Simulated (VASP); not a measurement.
HfS2: density of states with PBE+D3(BJ)

Slab: HfS2, a slab with vacuum.

```xyz
3
Lattice="3.6180 0.0000 0.0000 -1.8090 3.1332 0.0000 0.0000 0.0000 32.0000" Properties=species:S:1:pos:R:3 pbc="T T T"
Hf    0.0000    0.0000   16.0000
S     0.0000    2.0888   17.4557
S     1.8090    1.0444   14.5443
```

| Property | Result |
| --- | --- |
| Program | VASP 6.6.1 |
| Task | density of states |
| Functional | PBE |
| Dispersion | D3(BJ) |
| Potentials or basis | VASP PAW PBE potentials, release 64 (Hf_pv, S) |
| Cutoff | 400 eV |
| k mesh | 12 × 12 × 1 |
| Occupations | gaussian, width 0.02 eV |
| Spin | no spin polarisation |
| Dipole correction | yes |
| k mesh for the DOS | 18 × 18 × 1 |
| Occupations for the DOS | tetrahedron |
| Further INCAR settings | ALGO = Normal; EDIFF = 1e-06; NELMDL = -8 |

```yaml
Valence_electrons_inside_the_program's_atomic_spheres: Hf 8.27; S 3.77
Dispersion_energy_per_atom: -0.228 eV
```

Levels at points of the mesh, in eV from the valence-band top:
```tsv
k point	band 7	band 8	band 9	band 10	band 11	band 12	band 13	band 14	band 15
(0.00, 0.00, 0.00)	-2.59	-2.59	-0.93	0.00	0.00	2.08	2.08	2.77	5.33
(0.50, 0.00, 0.00)	-3.04	-2.40	-2.33	-1.32	-1.04	1.22	4.17	4.27	6.28
```

Run time: 5.2 min on 1 thread of AMD EPYC 7R13 (shared host), peak memory 0.36 GiB.

Caveat: spin-orbit coupling is left out, which moves the levels of the heavy elements.
